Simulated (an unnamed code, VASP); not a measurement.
# BaTiO3: VASP beside the unnamed code

```
CELL_PARAMETERS angstrom
2.76994 1.59923 2.27042
-2.76994 1.59923 2.27042
0.00000 -3.19846 2.27042
ATOMIC_POSITIONS crystal
Ba 0.00000 0.00000 0.00000
Ti 0.51400 0.51400 0.51400
O 0.49160 0.49160 0.98150
O 0.49160 0.98150 0.49160
O 0.98150 0.49160 0.49160
```

Change from the starting cell: volume scaled by 0.94, crystal datasets.

Alike in both runs: task electric field gradients; functional PBE; k mesh 9 × 9 × 9; occupations fermi-dirac, width 0.05 eV; no spin polarisation.

|  | VASP | unnamed code |
| --- | --- | --- |
| version | VASP 6.6.1 | unnamed code |
| potentials or method | VASP PAW PBE potentials, release 64 (Ba_sv, Ti_sv, O), cutoff 520 eV | all-electron PAW with datasets made for the crystal, scalar-relativistic |

|  | VASP | unnamed code | unnamed code less VASP |
| --- | --- | --- | --- |
| gap on the k mesh at the Fermi level (eV) | 2.55 | 2.60 | +0.058 |
| pressure (GPa) | 19.9 | 17.7 | -2.29 |
| traceless stress, the component that is largest in VASP (GPa) | -0.73 | -0.67 | +0.056 |
| rms of the force components (eV/Å) | 0.381 | 0.351 | -0.0295 |
| size of Vzz on the site where it differs most (V/Å²) | 15.4 | 15.6 | +0.18 |

Atom by atom the forces differ by 0.032 eV/Å (rms over components). The unnamed code ran all-electron here, and VASP with PAW potentials.

Neither program's run includes spin-orbit coupling.

Time and hardware:

- unnamed code: 66 s of wall time on 2 threads of an Arm Neoverse V1, started by `dft run input.yaml --threads 2 --pin off --max-ram 6144MiB --backend cpu --events-out ev --progress --plain --runs-dir out`.

Each run was timed once on a shared host, so it is rough. A time includes anything else that the run computed. The unnamed code was a development build.
